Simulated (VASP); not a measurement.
# H24C7SO7 in VASP: single point with PBE+D3(BJ)

Aim: the single point of H24C7SO7 with PBE+D3(BJ).

Everything below comes from runs of VASP 6.6.1. Logs are shortened: lines on timing, memory, paths and dates and some standing lists are left out, and cuts for length are marked.

## (1) The cell of the first run

The cell holds a disordered packing, 39 atoms: a = 8.575 Å, b = 8.575 Å, c = 8.575 Å, α = 90.00°, β = 90.00°, γ = 90.00°.

## (2) Single point, PBE+D3(BJ)

Contents of INCAR:

```
SYSTEM = H24C7SO7
  ALGO = Normal
  EDIFF = 1E-6
  ENCUT = 1000
  GGA = PE
  GGA_COMPAT = .False.
  ISIF = 2
  ISMEAR = -1
  IVDW = 12
  LASPH = .True.
  LCHARG = .True.
  LELF = .True.
  LREAL = Auto
  LVHAR = .True.
  LWAVE = .False.
  NBANDS = 75
  NELM = 120
  PREC = Accurate
  SIGMA = 0.05
```

Contents of KPOINTS:

```
k-points
0
Gamma
  1 1 1
  0 0 0
```

Contents of POSCAR:

```
H24C7SO7
1.0
    8.5748860000      0.0000000000      0.0000000000
    0.0000000000      8.5748860000      0.0000000000
    0.0000000000      0.0000000000      8.5748860000
O C S H
7 7 1 24
Direct
    0.2665458176      1.0712795482      0.2812748764
    0.9648641393      0.5970924861      0.9501117566
    0.8412123496      0.4528923183      0.4545949649
    0.3065580114      0.6695016120      0.9942406231
    0.4548981759      0.4885079522      0.1979618155
    0.7785176386      0.6364282860      0.1890520760
    0.1609117602      0.3624304743      1.0665564533
    0.3059632513      0.9899956687      0.3830721481
    0.9229393837      0.7437183421      0.8771895043
    1.0006080547      0.3990490369      0.4834233365
    0.4060112286      0.8052701809      0.9773541013
    0.4215099769      0.4600760873      0.3544303679
    0.8228680824      0.7736662622      0.2744176424
    0.0776336852      0.2392684871      0.9952318900
    0.3541038330      0.8782624049      0.5199252795
    0.8012584657      0.7359398131      0.8444193894
    1.0764108118      0.6044628465      0.9725843586
    0.9135631657      0.8307165833      0.9691440796
    0.9870451922      0.7750423737      0.7734796708
    1.0829065249      0.4944438911      0.4515745166
    0.8476847389      0.5498382136      0.4019062178
    1.0068705287      0.3633750933      0.6088360825
    1.0238853321      0.2932517120      0.4226994971
    0.4975809591      0.7888384755      0.8899826773
    0.3496606252      0.5959029659      1.0802709214
    0.3282375999      0.9062394532      0.9602460021
    0.4674347857      0.8353463824      1.0835129470
    0.3696958770      0.3405876183      0.3568327322
    0.5618033872      0.5292198637      0.1930171433
    0.5313889887      0.4644026754      0.4218481738
    0.3310131470      0.5383278565      0.4026409214
    0.8077425169      0.7468204242      0.3988507836
    0.8504719480      0.6107719683      0.1049809875
    0.9442108035      0.8145997509      0.2469653824
    0.7514152375      0.8730028597      0.2437700046
   -0.0302744550      0.2243061890      1.0613552180
    0.2634670595      0.3182199740      1.0825799900
    0.0557558433      0.2548605311      0.8665188085
    0.1352554425      0.1260891398      1.0038734043
```

Potentials or basis: VASP PAW PBE potentials, release 64 (O_h, C_h, S, H_h).

The run is started by

```sh
$ cat potpaw_PBE.64/O_h/POTCAR potpaw_PBE.64/C_h/POTCAR potpaw_PBE.64/S/POTCAR potpaw_PBE.64/H_h/POTCAR > POTCAR
$ mpirun -np 1 vasp_gam > vasp.out
```

OUTCAR:

```text
SYSTEM = H24C7SO7
   EDIFF = 1E-6
   ENCUT = 1000
   GGA = PE
   ISIF = 2
   ISMEAR = -1
   IVDW = 12
   LASPH = .True.
   LREAL = Auto
   NELM = 120
   PREC = Accurate
 IVDW          = 12

 ion  position               nearest neighbor table
   1  0.267  0.071  0.281-   8 1.17
   2  0.965  0.597  0.950-  17 0.98   9 1.45
   3  0.841  0.453  0.455-  21 0.95  10 1.46
   4  0.307  0.670  0.994-  25 1.04  11 1.45
   5  0.455  0.489  0.198-  29 0.98  12 1.39
   6  0.779  0.636  0.189-  33 0.97  13 1.44
   7  0.161  0.362  0.067-  37 0.97  14 1.41
   8  0.306  0.990  0.383-   1 1.17  15 1.57
   9  0.923  0.744  0.877-  19 1.08  16 1.08  18 1.09   2 1.45
  10  0.001  0.399  0.483-  23 1.06  20 1.11  22 1.12   3 1.46
  11  0.406  0.805  0.977-  27 1.08  24 1.09  26 1.10   4 1.45
  12  0.422  0.460  0.354-  31 1.11  30 1.11  28 1.12   5 1.39
  13  0.823  0.774  0.274-  35 1.08  32 1.10  34 1.12   6 1.44
  14  0.078  0.239  0.995-  39 1.09  36 1.09  38 1.13   7 1.41
  15  0.354  0.878  0.520-   8 1.57
  16  0.801  0.736  0.844-   9 1.08
  17  0.076  0.604  0.973-   2 0.98
  18  0.914  0.831  0.969-   9 1.09
  19  0.987  0.775  0.773-   9 1.08
  20  0.083  0.494  0.452-  10 1.11
[... 17 lines left out ...]
  38  0.056  0.255  0.867-  14 1.13
  39  0.135  0.126  0.004-  14 1.09

  LATTYP: Found a simple cubic cell.
 ALAT       =     8.5748860000

  Lattice vectors:

 A1 = (   8.5748860000,   0.0000000000,   0.0000000000)
 A2 = (   0.0000000000,   8.5748860000,   0.0000000000)
 A3 = (   0.0000000000,   0.0000000000,   8.5748860000)

Analysis of symmetry for initial positions (statically):
=====================================================================
 Subroutine PRICEL returns:
 Original cell was already a primitive cell.

 Routine SETGRP: Setting up the symmetry group for a
 simple cubic supercell.

 Subroutine GETGRP returns: Found  1 space group operations
 (whereof  1 operations were pure point group operations)
 out of a pool of 48 trial point group operations.

The static configuration has the point symmetry C_1 .

Analysis of symmetry for dynamics (positions and initial velocities):
=====================================================================
 Subroutine PRICEL returns:
 Original cell was already a primitive cell.

 Routine SETGRP: Setting up the symmetry group for a
 simple cubic supercell.

 Subroutine GETGRP returns: Found  1 space group operations
 (whereof  1 operations were pure point group operations)
 out of a pool of 48 trial point group operations.

The dynamic configuration has the point symmetry C_1 .

 Subroutine INISYM returns: Found  1 space group operations
 (whereof  1 operations are pure point group operations),
 and found     1 'primitive' translations

----------------------------------------------------------------------------------------

                                     Primitive cell

  volume of cell :     630.5000

  direct lattice vectors                    reciprocal lattice vectors
     8.574886000  0.000000000  0.000000000     0.116619626  0.000000000  0.000000000
     0.000000000  8.574886000  0.000000000     0.000000000  0.116619626  0.000000000
     0.000000000  0.000000000  8.574886000     0.000000000  0.000000000  0.116619626

  length of vectors
     8.574886000  8.574886000  8.574886000     0.116619626  0.116619626  0.116619626

  position of ions in fractional coordinates (direct lattice)
     0.266545818  0.071279548  0.281274876
     0.964864139  0.597092486  0.950111757
     0.841212350  0.452892318  0.454594965
     0.306558011  0.669501612  0.994240623
     0.454898176  0.488507952  0.197961816
     0.778517639  0.636428286  0.189052076
[... 31 lines left out ...]
     0.055755843  0.254860531  0.866518808
     0.135255442  0.126089140  0.003873404

  ion indices of the primitive-cell ions
   primitive index   ion index
                 1           1
                 2           2
                 3           3
                 4           4
                 5           5
                 6           6
[... 31 lines left out ...]
                38          38
                39          39

----------------------------------------------------------------------------------------

 KPOINTS: k-points

Automatic generation of k-mesh.
 Grid dimensions read from file:
 generate k-points for:    1    1    1

 Generating k-lattice:

  Cartesian coordinates                     Fractional coordinates (reciprocal lattice)
     0.116619626  0.000000000  0.000000000     1.000000000  0.000000000  0.000000000
     0.000000000  0.116619626  0.000000000     0.000000000  1.000000000  0.000000000
     0.000000000  0.000000000  0.116619626     0.000000000  0.000000000  1.000000000

  Length of vectors
     0.116619626  0.116619626  0.116619626

  Shift w.r.t. Gamma in fractional coordinates (k-lattice)
     0.000000000  0.000000000  0.000000000

 Subroutine IBZKPT returns following result:
 ===========================================

 Found      1 irreducible k-points:

 Following reciprocal coordinates:
            Coordinates               Weight
  0.000000  0.000000  0.000000      1.000000
   k-points           NKPTS =      1   k-points in BZ     NKDIM =      1   number of bands    NBANDS=     75
   number of dos      NEDOS =    301   number of ions     NIONS =     39
   total plane-waves  NPLWV = 729000
   dimension x,y,z NGX =    90 NGY =   90 NGZ =   90
   dimension x,y,z NGXF=   180 NGYF=  180 NGZF=  180
   ions per type =               7   7   1  24
   NGX,Y,Z   is equivalent  to a cutoff of  17.45, 17.45, 17.45 a.u.
   NGXF,Y,Z  is equivalent  to a cutoff of  34.90, 34.90, 34.90 a.u.
 SYSTEM =  H24C7SO7
   PREC   = accura    normal or accurate (medium, high low for compatibility)
   ISTART =      0    job   : 0-new  1-cont  2-samecut
   ICHARG =      2    charge: 1-file 2-atom 10-const
   ISPIN  =      1    spin polarized calculation?
   LNONCOLLINEAR =      F non collinear calculations
   LSORBIT =      F    spin-orbit coupling
   LASPH  =      T    aspherical Exc in radial PAW
   ENCUT  = 1000.0 eV  73.50 Ry    8.57 a.u.  22.11 22.11 22.11*2*pi/ulx,y,z
   NELM   =    120;   NELMIN=  2; NELMDL= -5     # of ELM steps
   EDIFF  = 0.1E-05   stopping-criterion for ELM
   LREAL  =      T    real-space projection
   EDIFFG = 0.1E-04   stopping-criterion for IOM
   NSW    =      0    number of steps for IOM
   IBRION =     -1    ionic relax: 0-MD 1-quasi-New 2-CG
   NFREE  =      0    steps in history (QN), initial steepest desc. (CG)
   ISIF   =      2    stress and relaxation
   ISYM   =      2    0-nonsym 1-usesym 2-fastsym
   POTIM  = 0.5000    time-step for ionic-motion
   TEBEG  =    0.0;   TEEND  =   0.0 temperature during run
   PSTRESS=    0.0 pullay stress
   NELECT =     100.0000    total number of electrons
   NUPDOWN=      -1.0000    fix difference up-down
   EMIN   =  10.00;   EMAX   =-10.00  energy-range for DOS
   EFERMI =   0.00;   METHOD = LEGACY
   ISMEAR =    -1;   SIGMA  =   0.05  broadening in eV -4-tet -1-fermi 0-gaus
   EFERMI_NEDOS =   21; number of points for ismear=-14 and -15
   IALGO  =     38    algorithm
   IMIX   =      4    mixing-type and parameters
     AMIX     =   0.40;   BMIX     =  1.00
     AMIX_MAG =   1.60;   BMIX_MAG =  1.00
  volume/ion in A,a.u.               =      16.17       109.10
  Fermi-wavevector in a.u.,A,eV,Ry     =   0.886162  1.674603 10.684426  0.785283
  Thomas-Fermi vector in A             =   2.007292
   LORBIT       =      0    0 simple, 1 ext, 2 COOP (PROOUT), +10 PAW based schemes
   GGA     = PE    functional components
   LHFCALC =     F    Hartree Fock is set to
   AEXX    =    0.0000 exact exchange contribution
   IVDW    =    12    specifies the selected vdW correction
   LEPSILON=     F    determine dielectric tensor
   LRPA    =     F    only Hartree local field effects (RPA)
 non-spin polarized calculation
  energy-cutoff  :     1000.00
  volume of cell :      630.50
 maximum number of plane-waves:     22573
 NGX is ok and might be reduce to    90
   NGX = 45   NGY = 45   NGZ = 45

 number of electron     100.0000000 magnetization

 number of electron      99.9999995 magnetization

 Free energy of the ion-electron system (eV)
  ---------------------------------------------------
  ext. energy  EPLUGINS =         0.00000000
  ---------------------------------------------------
  free energy    TOTEN  =      -202.19441628 eV

  energy without entropy =     -202.19441628  energy(sigma->0) =     -202.19441628

 E-fermi :  -1.9995     XC(G=0):  -5.3332

 val. band max:       -3.1928289136   @ k =   0.0000   0.0000   0.0000
 cond. band min:       0.3235580834   @ k =   0.0000   0.0000   0.0000
 fundamental gap:      3.5163869971
 Fermi energy:        -1.9994978046

 k-point     1 :       0.0000    0.0000    0.0000
  band No.  band energies     occupation
      1     -26.2089      2.00000
      2     -23.5427      2.00000
      3     -23.0528      2.00000
      4     -22.8533      2.00000
      5     -22.5651      2.00000
      6     -22.2365      2.00000
[... 54 lines left out ...]
     61       3.6339      0.00000
     62       3.7833      0.00000
 [bands above 62 left out]

------------------------ aborting loop because EDIFF is reached ----------------------------------------

 Edisp (eV)   -1.18080

 E8    (eV) :    -0.2690

  FORCE on cell =-STRESS in cart. coord.  units (eV):
  Direction    XX          YY          ZZ          XY          YZ          ZX
  --------------------------------------------------------------------------------------
  -------------------------------------------------------------------------------------
  Total      -1.03185    -0.83310     2.48528    -1.06966     0.17006    -0.00850
  in kB      -2.62205    -2.11701     6.31540    -2.71814     0.43214    -0.02161
  external pressure =        0.53 kB  Pullay stress =        0.00 kB

 VOLUME and BASIS-vectors are now :
 -----------------------------------------------------------------------------
  energy-cutoff  :     1000.00
  volume of cell :      630.50
      direct lattice vectors                 reciprocal lattice vectors
     8.574886000  0.000000000  0.000000000     0.116619626  0.000000000  0.000000000
     0.000000000  8.574886000  0.000000000     0.000000000  0.116619626  0.000000000
     0.000000000  0.000000000  8.574886000     0.000000000  0.000000000  0.116619626

 POSITION                                       TOTAL-FORCE (eV/Angst)
 -----------------------------------------------------------------------------------
      2.28560      0.61121      2.41190         0.052078      0.160758     -0.137946
      8.27360      5.12000      8.14710        -0.018383      0.599414     -0.790204
      7.21330      3.88350      3.89810         0.591240     -1.498693      0.963727
      2.62870      5.74090      8.52550         0.650548     -0.191096      0.821353
      3.90070      4.18890      1.69750         0.677856      0.629087     -1.254629
      6.67570      5.45730      1.62110        -1.092086      0.489381      1.061895
[... 31 lines left out ...]
      0.47810      2.18540      7.43030        -0.065593      0.334772      0.772354
      1.15980      1.08120      0.03321         0.445569     -0.191526      0.160621
 -----------------------------------------------------------------------------------
    total drift:                                0.007331      0.005292      0.002336

  FREE ENERGIE OF THE ION-ELECTRON SYSTEM (eV)
  ---------------------------------------------------
  free  energy   TOTEN  =      -203.3752201450 eV

  energy  without entropy=     -203.3752201449  energy(sigma->0) =     -203.37522014
```

Wall time 3.1 min (1 thread of Intel Xeon 6975P-C (Granite Rapids), shared host); peak memory 1.2 GiB.

Results:

- Free energy: -203.3752 eV
- Pressure: 0.1 GPa
- Largest force: 1.982 eV/Å
- Band gap on the k mesh: 3.52 eV
- Dispersion energy per atom: -0.030 eV

Forces on the atoms (eV/Å):
```
O    0.052  0.161 -0.138
O   -0.018  0.599 -0.790
O    0.591 -1.499  0.964
O    0.651 -0.191  0.821
O    0.678  0.629 -1.255
O   -1.092  0.489  1.062
O    0.480 -0.360 -0.121
C    0.056 -0.577  0.554
C   -1.059 -0.681  1.028
C   -1.113  1.186  1.133
C   -1.021 -0.531  0.581
C   -0.456 -1.178  1.054
C    0.734 -0.367 -0.701
C   -0.729 -0.455 -0.618
S   -0.090  0.346 -0.356
H   -0.516 -0.479 -0.464
H    0.368 -0.197  0.116
H    0.755  0.809 -0.054
H    0.715  0.136 -0.149
H   -0.075 -0.659  0.312
H    0.063  0.552 -0.830
H    0.224  0.647 -0.343
H    0.251 -0.741 -1.113
H   -0.181  0.099 -0.502
H   -0.254  1.051 -1.191
H    0.250 -0.089 -0.635
H    0.325 -0.181  0.754
H    0.289  0.383  0.465
H    0.036  0.099 -0.245
H   -0.399 -0.096  0.223
H    0.306  0.174 -0.073
H    0.165  0.411  0.103
H    0.853 -0.064 -0.656
H   -0.373 -0.579  0.349
H   -0.681  0.404 -0.057
H   -0.500  0.086 -0.314
H    0.335  0.521  0.152
H   -0.066  0.335  0.772
H    0.446 -0.192  0.161
```

Levels at points of the mesh, in eV from the valence-band top:
```
           k point  band 46  band 47  band 48  band 49  band 50  band 51  band 52  band 53  band 54  band 55
(0.00, 0.00, 0.00)    -0.77    -0.71    -0.39    -0.15     0.00     3.52     3.56     4.22     5.41     5.61
```

Caveat: the k points lie up to 0.73 Å⁻¹ apart; the atoms stand as in a frame of molecular dynamics.
